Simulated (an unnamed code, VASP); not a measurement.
One calculation of NiGe, two programs

Contents of INCAR:

```
SYSTEM = NiGe
PREC = Accurate ; ENCUT = 600
EDIFF = 1E-6 ; ISMEAR = 0
SIGMA = 0.1 ; LREAL = .False.
LASPH = .True. ; NELM = 80
ALGO = Normal ; ISIF = 3
LWAVE = .False. ; LCHARG = .False.
GGA = PS ; IBRION = 2
NSW = 100 ; EDIFFG = -0.01
```

Contents of KPOINTS:

```
regular mesh
0
Gamma
  18 18 18
  0 0 0
```

POSCAR

```
NiGe
1.0
   -1.8648897864     -1.8648897864     -3.7297795728
   -1.8648897864     -3.7297795728     -1.8648897864
   -3.7297795728     -1.8648897864     -1.8648897864
Ni Ge
1 1
Direct
    0.0000000000      0.0000000000      0.0000000000
    0.5000000000      0.5000000000      0.5000000000
```

Input for the unnamed code:

```yaml
crystal:
  lattice:
    - [1.8648897864, 1.8648897864, 3.7297795728]
    - [1.8648897864, 3.7297795728, 1.8648897864]
    - [3.7297795728, 1.8648897864, 1.8648897864]
  atoms:
    - { symbol: Ni, position: [0.0, 0.0, 0.0] }
    - { symbol: Ge, position: [0.5, 0.5, 0.5] }
basis:
  ecutwfc: 420
kpoints:
  mp_grid: { grid: [18, 18, 18] }
hamiltonian:
  xc: pbesol
scf:
  occupations: { method: gaussian, width: 0.1 }
output:
  forces: true
  stress: true
  eigenvalues: true
relax:
  adjacent_minimum: "off"
  f_tol: 0.01
  max_steps: 80
  cell: { stress_tol: 0.05 }
```

Alike in both runs: task relaxation of cell and atoms; functional PBEsol; k mesh 18 × 18 × 18; occupations gaussian, width 0.1 eV; no spin polarisation.

|  | VASP | unnamed code |
| --- | --- | --- |
| version | VASP 6.6.1 | unnamed code |
| potentials or method | VASP PAW PBE potentials, release 64 (Ni, Ge_d) | scalar-relativistic, plane waves, PAW |
| plane-wave cutoff (eV) | 600 | 420 |
| valence electrons in the cell | 24 | 32 |

```tsv
	VASP	unnamed code	unnamed code less VASP
gap on the k mesh at the Fermi level, each at its own relaxed structure (eV)	none	none	-
relaxed volume (Å³/atom)	12.80	12.78	-0.021
```

VASP's potentials were made for PBE, not for PBEsol. A gap of «none» marks a metal or a gap that the smearing closes. VASP's potentials hold 24 valence electrons a cell and the unnamed code's 32, so a difference there can come from the potentials and not from the codes.

How long it took:

- unnamed code: 182 s of wall time on 1 thread of an Arm Neoverse V1, started by `dft run input.yaml --threads 1 --pin off --max-ram 2560MiB --backend cpu --events-out ev --progress --plain --runs-dir out`.

Each time is that of a single run on a shared host, so it is rough. The unnamed code's time covers its whole relaxation, of 9 steps. The unnamed code was a development build.
